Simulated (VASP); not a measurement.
# Zr3W4Se (P4mm) in VASP: a series of runs

The runs below take Zr3W4Se through single point, relaxation of cell and atoms, with PBE.

All numbers are computed with VASP 6.6.1; they aren't measurements. Logs are shortened: lines on timing, memory, paths and dates and some standing lists are left out, and cuts for length are marked.

## (1) The cell of the first run

The structure is tetragonal, space group P4mm (No. 99). The conventional cell has a = 3.231 Å, b = 3.231 Å, c = 14.354 Å, α = 90.00°, β = 90.00°, γ = 90.00°. Within 3.9 Å of Zr (site symmetry 4mm) lie 5 W at 2.93 to 3.32 Å and 4 Se at 3.10 Å and 5 Zr at 3.23 to 3.76 Å. Within 4.0 Å of Zr (site symmetry 4mm) lie 5 W at 2.92 to 3.31 Å and 8 Zr at 3.23 to 3.24 Å and 1 Se at 3.97 Å. Within 3.8 Å of Zr (site symmetry 4mm) lie 4 Se at 2.83 Å and 9 Zr at 3.23 to 3.76 Å. W (site symmetry 4mm) has 9 W at 2.73 to 3.23 Å and 4 Zr at 2.92 Å within 3.6 Å. Within 3.6 Å of W (site symmetry 4mm) lie 13 W at 2.73 to 3.23 Å and 1 Zr at 3.31 Å. Within 3.6 Å of W (site symmetry 4mm) lie 13 W at 2.72 to 3.23 Å and 1 Zr at 3.32 Å. Within 3.6 Å of W (site symmetry 4mm) lie 9 W at 2.72 to 3.23 Å and 4 Zr at 2.93 Å. Within 3.7 Å of Se (site symmetry 4mm) lie 8 Zr at 2.83 to 3.10 Å and 4 Se at 3.23 Å.

## (2) Single point, PBE

The input, INCAR:

```
SYSTEM = Zr3W4Se
ALGO = Normal
EDIFF = 1E-6
ENCUT = 520
GGA = PE
ISIF = 2
ISMEAR = 0
LASPH = .True.
LCHARG = .False.
LREAL = .False.
LWAVE = .False.
NBANDS = 59
NELM = 100
PREC = Accurate
SIGMA = 0.2
```

The input, KPOINTS:

```
k-points
0
Gamma
  5 5 2
  0 0 0
```

The input, POSCAR:

```
Zr3W4Se
1.0
    3.2307527473      0.0000000000      0.0000000000
    0.0000000000      3.2307527473      0.0000000000
    0.0000000000      0.0000000000     14.3539146441
Zr W Se
3 4 1
Direct
    0.5000000000      0.5000000000      0.8601383094
    0.0000000000      0.0000000000      0.2825911202
    0.5000000000      0.5000000000      0.1223381559
    0.5000000000      0.5000000000      0.4097422052
    0.0000000000      0.0000000000      0.5132902063
    0.5000000000      0.5000000000      0.6290068602
    0.0000000000      0.0000000000      0.7319018707
    0.0000000000      0.0000000000      0.0059912721
```

Potentials or basis: VASP PAW PBE potentials, release 64 (Zr_sv, W_sv, Se).

Command:

```sh
$ cat potpaw_PBE.64/Zr_sv/POTCAR potpaw_PBE.64/W_sv/POTCAR potpaw_PBE.64/Se/POTCAR > POTCAR
$ mpirun -np 1 vasp_std > vasp.out
```

OUTCAR:

```text
SYSTEM = Zr3W4Se
   EDIFF = 1E-6
   ENCUT = 520
   GGA = PE
   ISIF = 2
   ISMEAR = 0
   LASPH = .True.
   LREAL = .False.
   NELM = 100
   PREC = Accurate

 ion  position               nearest neighbor table
   1  0.500  0.500  0.860-   7 2.93   7 2.93   7 2.93   7 2.93   8 3.10   8 3.10   8 3.10   8 3.10
                             6 3.32   3 3.76
   2  0.000  0.000  0.283-   4 2.92   4 2.92   4 2.92   4 2.92   3 3.24   3 3.24   3 3.24   3 3.24
                             5 3.31
   3  0.500  0.500  0.122-   8 2.83   8 2.83   8 2.83   8 2.83   2 3.24   2 3.24   2 3.24   2 3.24
                             1 3.76
   4  0.500  0.500  0.410-   5 2.73   5 2.73   5 2.73   5 2.73   2 2.92   2 2.92   2 2.92   2 2.92
                             6 3.15
   5  0.000  0.000  0.513-   4 2.73   4 2.73   4 2.73   4 2.73   6 2.82   6 2.82   6 2.82   6 2.82
                             7 3.14   2 3.31
   6  0.500  0.500  0.629-   7 2.72   7 2.72   7 2.72   7 2.72   5 2.82   5 2.82   5 2.82   5 2.82
                             4 3.15   1 3.32
   7  0.000  0.000  0.732-   6 2.72   6 2.72   6 2.72   6 2.72   1 2.93   1 2.93   1 2.93   1 2.93
                             5 3.14
   8  0.000  0.000  0.006-   3 2.83   3 2.83   3 2.83   3 2.83   1 3.10   1 3.10   1 3.10   1 3.10

  LATTYP: Found a simple tetragonal cell.
 ALAT       =     3.2307527473
 C/A-ratio  =     4.4429010100

  Lattice vectors:

 A1 = (   3.2307527473,   0.0000000000,   0.0000000000)
 A2 = (   0.0000000000,   3.2307527473,   0.0000000000)
 A3 = (   0.0000000000,   0.0000000000,  14.3539146441)

Analysis of symmetry for initial positions (statically):
=====================================================================
 Subroutine PRICEL returns:
 Original cell was already a primitive cell.

 Routine SETGRP: Setting up the symmetry group for a
 simple tetragonal supercell.

 Subroutine GETGRP returns: Found  8 space group operations
 (whereof  8 operations were pure point group operations)
 out of a pool of 16 trial point group operations.

The static configuration has the point symmetry C_4v.

Analysis of symmetry for dynamics (positions and initial velocities):
=====================================================================
 Subroutine PRICEL returns:
 Original cell was already a primitive cell.

 Routine SETGRP: Setting up the symmetry group for a
 simple tetragonal supercell.

 Subroutine GETGRP returns: Found  8 space group operations
 (whereof  8 operations were pure point group operations)
 out of a pool of 16 trial point group operations.

The dynamic configuration has the point symmetry C_4v.

 Subroutine INISYM returns: Found  8 space group operations
 (whereof  8 operations are pure point group operations),
 and found     1 'primitive' translations

----------------------------------------------------------------------------------------

                                     Primitive cell

  volume of cell :     149.8228

  direct lattice vectors                    reciprocal lattice vectors
     3.230752747  0.000000000  0.000000000     0.309525389  0.000000000  0.000000000
     0.000000000  3.230752747  0.000000000     0.000000000  0.309525389  0.000000000
     0.000000000  0.000000000 14.353914644     0.000000000  0.000000000  0.069667406

  length of vectors
     3.230752747  3.230752747 14.353914644     0.309525389  0.309525389  0.069667406

  position of ions in fractional coordinates (direct lattice)
     0.500000000  0.500000000  0.860138309
     0.000000000  0.000000000  0.282591120
     0.500000000  0.500000000  0.122338156
     0.500000000  0.500000000  0.409742205
     0.000000000  0.000000000  0.513290206
     0.500000000  0.500000000  0.629006860
     0.000000000  0.000000000  0.731901871
     0.000000000  0.000000000  0.005991272

  ion indices of the primitive-cell ions
   primitive index   ion index
                 1           1
                 2           2
                 3           3
                 4           4
                 5           5
                 6           6
                 7           7
                 8           8

----------------------------------------------------------------------------------------

 KPOINTS: k-points

Automatic generation of k-mesh.
 Grid dimensions read from file:
 generate k-points for:    5    5    2

 Generating k-lattice:

  Cartesian coordinates                     Fractional coordinates (reciprocal lattice)
     0.061905078  0.000000000  0.000000000     0.200000000  0.000000000  0.000000000
     0.000000000  0.061905078  0.000000000     0.000000000  0.200000000  0.000000000
     0.000000000  0.000000000  0.034833703     0.000000000  0.000000000  0.500000000

  Length of vectors
     0.061905078  0.061905078  0.034833703

  Shift w.r.t. Gamma in fractional coordinates (k-lattice)
     0.000000000  0.000000000  0.000000000

 Subroutine IBZKPT returns following result:
 ===========================================

[... 36 lines left out ...]
   EDIFFG = 0.1E-04   stopping-criterion for IOM
   NSW    =      0    number of steps for IOM
   IBRION =     -1    ionic relax: 0-MD 1-quasi-New 2-CG
   NFREE  =      0    steps in history (QN), initial steepest desc. (CG)
   ISIF   =      2    stress and relaxation
   ISYM   =      2    0-nonsym 1-usesym 2-fastsym
   POTIM  = 0.5000    time-step for ionic-motion
   TEBEG  =    0.0;   TEEND  =   0.0 temperature during run
   PSTRESS=    0.0 pullay stress
   NELECT =      98.0000    total number of electrons
   NUPDOWN=      -1.0000    fix difference up-down
   EMIN   =  10.00;   EMAX   =-10.00  energy-range for DOS
   EFERMI =   0.00;   METHOD = LEGACY
   ISMEAR =     0;   SIGMA  =   0.20  broadening in eV -4-tet -1-fermi 0-gaus
   EFERMI_NEDOS =   21; number of points for ismear=-14 and -15
   IALGO  =     38    algorithm
   IMIX   =      4    mixing-type and parameters
     AMIX     =   0.40;   BMIX     =  1.00
     AMIX_MAG =   1.60;   BMIX_MAG =  1.00
  volume/ion in A,a.u.               =      18.73       126.38
  Fermi-wavevector in a.u.,A,eV,Ry     =   1.421099  2.685487 27.477260  2.019522
  Thomas-Fermi vector in A             =   2.541944
   LORBIT       =      0    0 simple, 1 ext, 2 COOP (PROOUT), +10 PAW based schemes
   GGA     = PE    functional components
   LHFCALC =     F    Hartree Fock is set to
   AEXX    =    0.0000 exact exchange contribution
   IVDW    =     0    specifies the selected vdW correction
   LEPSILON=     F    determine dielectric tensor
   LRPA    =     F    only Hartree local field effects (RPA)
 non-spin polarized calculation
 Gauss-broadening in eV      SIGMA  =   0.20
  energy-cutoff  :      520.00
  volume of cell :      149.82
 maximum number of plane-waves:      4068
   NGX = 13   NGY = 13   NGZ = 53

 number of electron      97.9999990 magnetization

 Free energy of the ion-electron system (eV)
  ---------------------------------------------------
  ext. energy  EPLUGINS =         0.00000000
  ---------------------------------------------------
  free energy    TOTEN  =       -82.41062045 eV

  energy without entropy =      -82.32781527  energy(sigma->0) =      -82.36921786

 E-fermi :   9.7462     XC(G=0): -12.2120

 val. band max:        9.7419546784   @ k =   0.4000   0.4000   0.0000
 cond. band min:       9.8118624077   @ k =   0.4000   0.0000   0.0000
 fundamental gap:      0.0699077293
 Fermi energy:         9.7462263873

 k-point     1 :       0.0000    0.0000    0.0000
  band No.  band energies     occupation
      1     -64.0218      2.00000
      2     -63.9447      2.00000
      3     -63.7404      2.00000
      4     -63.6887      2.00000
      5     -39.1845      2.00000
      6     -39.1175      2.00000
[... 51 lines left out ...]
     58      12.1813      0.00000
     59      12.2539      0.00000

 k-point     2 :       0.2000    0.0000    0.0000
  band No.  band energies     occupation
      1     -64.0075      2.00000
      2     -63.9438      2.00000
      3     -63.7443      2.00000
      4     -63.6913      2.00000
      5     -39.1696      2.00000
      6     -39.1013      2.00000
[... 609 lines left out ...]
     58      12.4763      0.00000
     59      12.6958      0.00000

 k-point    12 :       0.4000    0.4000    0.5000
  band No.  band energies     occupation
      1     -63.9595      2.00000
      2     -63.9515      2.00000
      3     -63.7469      2.00000
      4     -63.6909      2.00000
      5     -39.1060      2.00000
      6     -39.0359      2.00000
[... 51 lines left out ...]
     58      12.9069      0.00000
     59      13.1651      0.00000

------------------------ aborting loop because EDIFF is reached ----------------------------------------

  FORCE on cell =-STRESS in cart. coord.  units (eV):
  Direction    XX          YY          ZZ          XY          YZ          ZX
  --------------------------------------------------------------------------------------
  -------------------------------------------------------------------------------------
  Total        0.3243730      0.3243730      0.2639104      0.0000000      0.0000000      0.0000000
  in kB        3.4687859      3.4687859      2.8222101      0.0000000      0.0000000      0.0000000
  external PRESSURE =       3.2532606 kB  Pullay stress =       0.0000000 kB

 VOLUME and BASIS-vectors are now :
 -----------------------------------------------------------------------------
  energy-cutoff  :      520.00
  volume of cell :      149.82
      direct lattice vectors                 reciprocal lattice vectors
     3.230752747  0.000000000  0.000000000     0.309525389  0.000000000  0.000000000
     0.000000000  3.230752747  0.000000000     0.000000000  0.309525389  0.000000000
     0.000000000  0.000000000 14.353914644     0.000000000  0.000000000  0.069667406

 POSITION                                       TOTAL-FORCE (eV/Angst)
 -----------------------------------------------------------------------------------
      1.61538      1.61538     12.34635         0.000000      0.000000     -0.020497
      0.00000      0.00000      4.05629        -0.000000     -0.000000      0.006563
      1.61538      1.61538      1.75603         0.000000     -0.000000      0.052109
      1.61538      1.61538      5.88140         0.000000     -0.000000     -0.047787
      0.00000      0.00000      7.36772        -0.000000     -0.000000      0.011392
      1.61538      1.61538      9.02871         0.000000      0.000000     -0.006957
      0.00000      0.00000     10.50566         0.000000     -0.000000      0.031721
      0.00000      0.00000      0.08600         0.000000     -0.000000     -0.026544
 -----------------------------------------------------------------------------------
    total drift:                                0.000000     -0.000000     -0.000636

  FREE ENERGIE OF THE ION-ELECTRON SYSTEM (eV)
  ---------------------------------------------------
  free  energy   TOTEN  =       -82.4106204530 eV

  energy  without entropy=      -82.3278152692  energy(sigma->0) =      -82.36921786
```

Wall time 75 s (1 thread of Intel Xeon 6975P-C (Granite Rapids), shared host); peak memory 0.29 GiB.

Results:

* Free energy: -82.4106 eV
* Pressure: 0.3 GPa
* Largest force: 0.052 eV/Å
* Band gap on the k mesh: zero (bands 49 and 50 overlap by 0.27 eV)

Forces on the atoms (eV/Å):
```
Zr   0.000  0.000 -0.020
Zr   0.000  0.000  0.007
Zr   0.000  0.000  0.052
W    0.000  0.000 -0.048
W    0.000  0.000  0.011
W    0.000  0.000 -0.007
W    0.000  0.000  0.032
Se   0.000  0.000 -0.027
```

Levels at points of the mesh, in eV from the Fermi level:
```tsv
k point	band 46	band 47	band 48	band 49	band 50	band 51	band 52	band 53
(0.00, 0.00, 0.00)	-0.61	-0.33	-0.33	-0.08	0.42	0.42	0.46	0.86
(0.00, 0.00, 0.50)	-0.49	-0.34	-0.34	-0.03	0.46	0.47	0.47	0.74
```

Caveat: the k points lie up to 0.39 Å⁻¹ apart; spin-orbit coupling is left out, which moves the levels of the heavy elements.

## (3) Single point, PBE

The input, INCAR:

```
SYSTEM = Zr3W4Se
  PREC = Accurate
  ENCUT = 520
  EDIFF = 1E-6
  ISMEAR = 0
  SIGMA = 0.2
  LREAL = .FALSE.
  LASPH = .TRUE.
  NELM = 60
  ALGO = Normal
  ISIF = 2
  LWAVE = .FALSE.
  LCHARG = .FALSE.
  GGA = PE
  NBANDS = 59
```

The input, KPOINTS:

```
Automatic mesh
0
G
  6 6 2
  0 0 0
```

The input, POSCAR:

```
Zr3W4Se
1.0
    3.2307405998      0.0000000000      0.0000000000
    0.0000000000      3.2307405998      0.0000000000
    0.0000000000      0.0000000000     14.3494785807
Zr W Se
3 4 1
Direct
    0.5000000000      0.5000000000      0.8605281425
    0.0000000000      0.0000000000      0.2828234627
    0.5000000000      0.5000000000      0.1244058052
    0.5000000000      0.5000000000      0.4097917181
    0.0000000000      0.0000000000      0.5133796891
    0.5000000000      0.5000000000      0.6290221116
    0.0000000000      0.0000000000      0.7318890975
    0.0000000000      0.0000000000      0.0031599732
```

Potentials or basis: VASP PAW PBE potentials, release 64 (Zr_sv, W_sv, Se).

Command:

```sh
$ cat potpaw_PBE.64/Zr_sv/POTCAR potpaw_PBE.64/W_sv/POTCAR potpaw_PBE.64/Se/POTCAR > POTCAR
$ mpirun -np 1 vasp_std > vasp.out
```

Run time: 2.1 min. Hardware: 1 thread of Intel Xeon 6975P-C (Granite Rapids), shared host; peak memory 0.33 GiB.

It converged, with:

```
Free energy            : -82.4432 eV
Pressure               : 0.4 GPa
Largest force          : 0.108 eV/Å
Band gap on the k mesh : zero (bands 49 and 50 overlap by 0.31 eV)
```

Forces in eV/Å, atoms in the order of the input:
```
Zr   0.000  0.000  0.108
Zr   0.000  0.000 -0.008
Zr   0.000  0.000 -0.042
W    0.000  0.000 -0.007
W    0.000  0.000 -0.003
W    0.000  0.000 -0.021
W    0.000  0.000  0.020
Se   0.000  0.000 -0.046
```

Stress tensor (GPa, compression positive):
```
0.47 0.00 0.00
0.00 0.47 0.00
0.00 0.00 0.16
```

Levels at points of the mesh, in eV from the Fermi level:
| k point | band 47 | band 48 | band 49 | band 50 | band 51 | band 52 |
| --- | --- | --- | --- | --- | --- | --- |
| (0.00, 0.00, 0.00) | -0.35 | -0.35 | -0.16 | 0.41 | 0.41 | 0.45 |
| (0.50, 0.00, 0.00) | -0.52 | -0.13 | 0.08 | 0.76 | 0.77 | 0.84 |
| (0.50, 0.50, 0.00) | -0.46 | -0.46 | 0.22 | 1.05 | 1.05 | 1.59 |
| (0.00, 0.00, 0.50) | -0.36 | -0.36 | -0.11 | 0.45 | 0.47 | 0.47 |
| (0.50, 0.00, 0.50) | -0.56 | -0.05 | 0.22 | 0.68 | 0.90 | 0.91 |
| (0.50, 0.50, 0.50) | 0.02 | 0.02 | 0.13 | 0.65 | 0.65 | 1.50 |

Caveat: spin-orbit coupling is left out, which moves the levels of the heavy elements.

## (4) Relaxation of cell and atoms, PBE

This run uses another cell than the first one, of 17.69 Å³/atom.

The input, INCAR:

```
SYSTEM = Zr3W4Se
PREC = Accurate
ENCUT = 600
EDIFF = 1E-6
ISMEAR = 0
SIGMA = 0.2
LREAL = .FALSE.
LASPH = .TRUE.
NELM = 100
ALGO = Normal
ISIF = 3
LWAVE = .FALSE.
LCHARG = .FALSE.
GGA = PE
IBRION = 2
NSW = 36
EDIFFG = -0.08
```

The input, KPOINTS:

```
Automatic mesh
0
G
  5 5 2
  0 0 0
```

The input, POSCAR:

```
Zr3W4Se
1.0
    3.2200000000      0.0000000000      0.0000000000
    0.0000000000      3.2200000000      0.0000000000
    0.0000000000      0.0000000000     13.6500000000
Zr W Se
3 4 1
Direct
    0.5000000000      0.5000000000      0.8650000000
    0.0000000000      0.0000000000      0.2750000000
    0.5000000000      0.5000000000      0.1350000000
    0.5000000000      0.5000000000      0.4050000000
    0.0000000000      0.0000000000      0.5150000000
    0.5000000000      0.5000000000      0.6250000000
    0.0000000000      0.0000000000      0.7350000000
    0.0000000000      0.0000000000      0.0000000000
```

Command:

```sh
$ cat potpaw_PBE.64/Zr_sv/POTCAR potpaw_PBE.64/W_sv/POTCAR potpaw_PBE.64/Se/POTCAR > POTCAR
$ mpirun -np 1 vasp_std > vasp.out
```

It took 14 min on 1 thread of Intel Xeon 6975P-C (Granite Rapids), shared host; peak memory 0.37 GiB.

It converged, with:

```
Free energy                           : -82.4085 eV
Relaxed volume                        : 18.74 Å³/atom
Relaxed cell                          : a = 3.234 Å, b = 3.234 Å, c = 14.339 Å, α = 90.00°, β = 90.00°, γ = 90.00°
Space group after relaxing (to 0.1 Å) : P4mm (No. 99)
Energy gained by relaxing             : 67.7 meV/atom
Ionic steps                           : 13
Pressure after relaxing               : 0.0 GPa
Largest force after relaxing          : 0.078 eV/Å
Band gap on the k mesh                : zero (bands 49 and 50 overlap by 0.27 eV)
```

Forces in eV/Å, atoms in the order of the input:
```
Zr   0.000  0.000 -0.078
Zr   0.000  0.000 -0.001
Zr   0.000  0.000  0.061
W    0.000  0.000 -0.008
W    0.000  0.000 -0.006
W    0.000  0.000  0.015
W    0.000  0.000  0.033
Se   0.000  0.000 -0.017
```

Stress tensor (GPa, compression positive):
```
-0.01  0.00  0.00
 0.00 -0.01  0.00
 0.00  0.00  0.14
```

The path:
| step | energy change (eV) | largest force (eV/Å) | pressure (GPa) | volume (Å³) |
| --- | --- | --- | --- | --- |
| 1 | 0.0000 | 1.6317 | 10.01 | 141.53 |
| 2 | 0.4812 | 1.2297 | -15.79 | 165.37 |
| 3 | -0.3443 | 0.9324 | -2.07 | 150.29 |
| 4 | -0.3448 | 0.9475 | -1.70 | 149.96 |
| 5 | -0.4637 | 0.6106 | 0.23 | 148.68 |
| 6 | -0.4703 | 0.5344 | 0.87 | 148.31 |
| 7 | -0.5092 | 0.4046 | -0.72 | 149.84 |
| 8 | -0.5134 | 0.3759 | -1.33 | 150.50 |
| 9 | -0.5316 | 0.2023 | 1.10 | 148.88 |
| 10 | -0.5322 | 0.2263 | 0.72 | 149.13 |
| 11 | -0.5399 | 0.1580 | -0.02 | 149.93 |
| 12 | -0.5400 | 0.1519 | -0.06 | 150.01 |
| 13 | -0.5413 | 0.0776 | 0.04 | 149.95 |

Final structure:
```
Zr W Se
1.0
     3.23386    0.00000    0.00000
     0.00000    3.23386    0.00000
     0.00000    0.00000   14.33901
Zr W Se
3 4 1
Direct
  0.50000 0.50000 0.86068
  0.00000 0.00000 0.28247
  0.50000 0.50000 0.12225
  0.50000 0.50000 0.40946
  0.00000 0.00000 0.51324
  0.50000 0.50000 0.62899
  0.00000 0.00000 0.73202
  0.00000 0.00000 0.00588
```

Levels at points of the mesh, in eV from the Fermi level:
```
           k point  band 47  band 48  band 49  band 50  band 51  band 52
(0.00, 0.00, 0.00)    -0.33    -0.33    -0.07     0.41     0.41     0.46
(0.00, 0.00, 0.50)    -0.34    -0.34    -0.01     0.46     0.47     0.47
```

Caveat: the k points lie up to 0.39 Å⁻¹ apart in the final cell; spin-orbit coupling is left out, which moves the levels of the heavy elements; the relaxation stopped at a loose force limit of 0.08 eV/Å, so its end isn't a converged minimum.

## (5) The runs side by side

```csv
task,cell,k mesh,cutoff (eV),gap on the mesh (eV),pressure (GPa),largest force (eV/Å)
single point,"a = 3.231, b = 3.231, c = 14.354 Å, 8 atoms, atomic positions A",5 × 5 × 2,520,none,0.3,0.05
single point,"a = 3.231, b = 3.231, c = 14.349 Å, 8 atoms, atomic positions B",6 × 6 × 2,520,none,0.4,0.11
relaxation of cell and atoms,"relaxed from a = 3.220, b = 3.220, c = 13.650 Å, 8 atoms, atomic positions C",5 × 5 × 2,600,none,0.0,0.08
```

Alike in all rows: level PBE; potentials or basis VASP PAW PBE potentials, release 64 (Zr_sv, W_sv, Se); no spin polarisation; smearing gaussian 0.2 eV.

Caveats: some runs use coarse meshes; spin-orbit coupling is left out, which moves the levels of the heavy elements; the relaxation stopped at a loose force limit of 0.08 eV/Å, so its end isn't a converged minimum (at least some runs).

Absolute energies hang on the potentials; compare differences alone.

The gap in the log of VASP goes by the Fermi energy; the results here count the filled bands.